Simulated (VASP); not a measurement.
A run of VASP 6.6.1:

The input POSCAR:

```
LaP
1.0
    0.0000000000      3.0354191836      3.0354191836
    3.0354191836      0.0000000000      3.0354191836
    3.0354191836      3.0354191836      0.0000000000
La P
1 1
Direct
    0.0000000000      0.0000000000      0.0000000000
    0.5000000000      0.5000000000      0.5000000000
```

File INCAR.step1:

```
ALGO = Normal
EDIFF = 1E-5
ENCUT = 550
GGA = PE
GGA_COMPAT = F
ISMEAR = -1
LASPH = T
LCHARG = F
LMAXMIX = 6
LREAL = F
LWAVE = T
NBANDS = 15
NELM = 200
PREC = Accurate
SIGMA = 0.1
```

The input INCAR.step2:

```
ALGO = Normal
EDIFF = 1E-6
ENCUT = 550
GGA_COMPAT = F
ISIF = 2
ISMEAR = -1
ISTART = 1
LASPH = T
LCHARG = F
LMAXMIX = 6
LMIXTAU = T
LREAL = F
LWAVE = F
METAGGA = R2SCAN
NBANDS = 15
NELM = 200
PREC = Accurate
SIGMA = 0.1
```

The input KPOINTS:

```
k-points
0
Gamma
  10 10 10
```

Potentials or basis: VASP PAW PBE potentials, release 64 (La, P).

The run is started by

```console
$ cat potpaw_PBE.64/La/POTCAR potpaw_PBE.64/P/POTCAR > POTCAR
$ cp INCAR.step1 INCAR
$ mpirun -np 1 vasp_std > vasp.out
$ cp INCAR.step2 INCAR
$ mpirun -np 1 vasp_std > vasp.out
```

Hardware: 1 thread of Intel(R) Xeon(R) Processor (Emerald Rapids), with other jobs on the host.

Task: Estimate the wall time of this run.

Result: Run time: 3.9 min on 1 thread of Intel(R) Xeon(R) Processor (Emerald Rapids), with other jobs on the host, peak memory 0.26 GiB. Counts: k points 47.
